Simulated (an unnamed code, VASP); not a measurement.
Two plane-wave programs on Ti3O2

Contents of INCAR:

```
ALGO = Normal ; EDIFF = 1E-6
ENCUT = 520 ; GGA = PS
ISIF = 2 ; ISMEAR = 0
KPAR = 4 ; LASPH = T
LCHARG = F ; LREAL = F
LWAVE = F ; NBANDS = 59
NELM = 60 ; PREC = Accurate
SIGMA = 0.05
```

File KPOINTS:

```
k-points
0
Gamma
  12 12 12
```

File POSCAR:

```
Ti3O2
1.0
    2.5510662900      1.4728588100      4.9537952100
   -2.5510662900      1.4728588100      4.9537952100
    0.0000000000     -2.9457176200      4.9537952100
Ti O
6 4
Direct
    0.4191999400      0.0808000600      0.7500000000
    0.0808000600      0.7500000000      0.4191999400
    0.7500000000      0.4191999400      0.0808000600
    0.2500000000      0.5808000600      0.9191999400
    0.9191999400      0.2500000000      0.5808000600
    0.5808000600      0.9191999400      0.2500000000
    0.3374609500      0.3374609500      0.3374609500
    0.1625390500      0.1625390500      0.1625390500
    0.8374609500      0.8374609500      0.8374609500
    0.6625390500      0.6625390500      0.6625390500
```

Input for the unnamed code:

```yaml
crystal:
  lattice:
    - [2.55106629, 1.47285881, 4.95379521]
    - [-2.55106629, 1.47285881, 4.95379521]
    - [0.0, -2.94571762, 4.95379521]
  atoms:
    - { symbol: Ti, position: [0.41919994, 0.08080006, 0.75] }
    - { symbol: Ti, position: [0.08080006, 0.75, 0.41919994] }
    - { symbol: Ti, position: [0.75, 0.41919994, 0.08080006] }
    - { symbol: Ti, position: [0.25, 0.58080006, 0.91919994] }
    - { symbol: Ti, position: [0.91919994, 0.25, 0.58080006] }
    - { symbol: Ti, position: [0.58080006, 0.91919994, 0.25] }
    - { symbol: O, position: [0.33746095, 0.33746095, 0.33746095] }
    - { symbol: O, position: [0.16253905, 0.16253905, 0.16253905] }
    - { symbol: O, position: [0.83746095, 0.83746095, 0.83746095] }
    - { symbol: O, position: [0.66253905, 0.66253905, 0.66253905] }
basis:
  ecutwfc: 420
kpoints:
  mp_grid: { grid: [12, 12, 12] }
hamiltonian:
  xc: pbesol
scf:
  occupations: { method: gaussian, width: 0.05 }
output:
  forces: true
  eigenvalues: true
  eigenstates:
    nscf_kmesh: { grid: [18, 18, 18] }
    top_band: c6
    de_dk: true
    localisation: true
  stress: true
checkpoint:
  write: ck
  compress: false
  write_wavefunctions: false
  write_every: 100000
```

Alike in both runs: task single point; functional PBEsol; k mesh 12 × 12 × 12; occupations gaussian, width 0.05 eV; no spin polarisation.

|  | VASP | unnamed code |
| --- | --- | --- |
| version | VASP 6.6.1 | unnamed code |
| potentials or method | VASP PAW PBE potentials, release 64 (Ti_sv, O) | scalar-relativistic, plane waves, PAW |
| plane-wave cutoff (eV) | 520 | 420 |
| valence electrons in the cell | 96 | 96 |

```csv
,VASP,unnamed code,unnamed code less VASP
pressure (GPa),-5.2,-5.8,-0.53
"traceless stress, the component that is largest in VASP (GPa)",-0.05,-0.09,-0.039
rms of the force components (eV/Å),0.070,0.075,+0.0057
```

VASP's potentials were made for PBE, not for PBEsol. Atom by atom the forces differ by 0.006 eV/Å (rms over components).

Time and hardware:

- unnamed code: 34 s of wall time on 4 threads of an Intel Xeon 6975P-C (Granite Rapids), started by `dft run input.yaml --threads 4 --pin off --max-ram 9216MiB --backend cpu --events-out ev --progress --plain --runs-dir out`.

Each time is that of a single run on a host shared with other jobs, which can slow it. A run may also have computed things that aren't shown. The unnamed code was a development build.
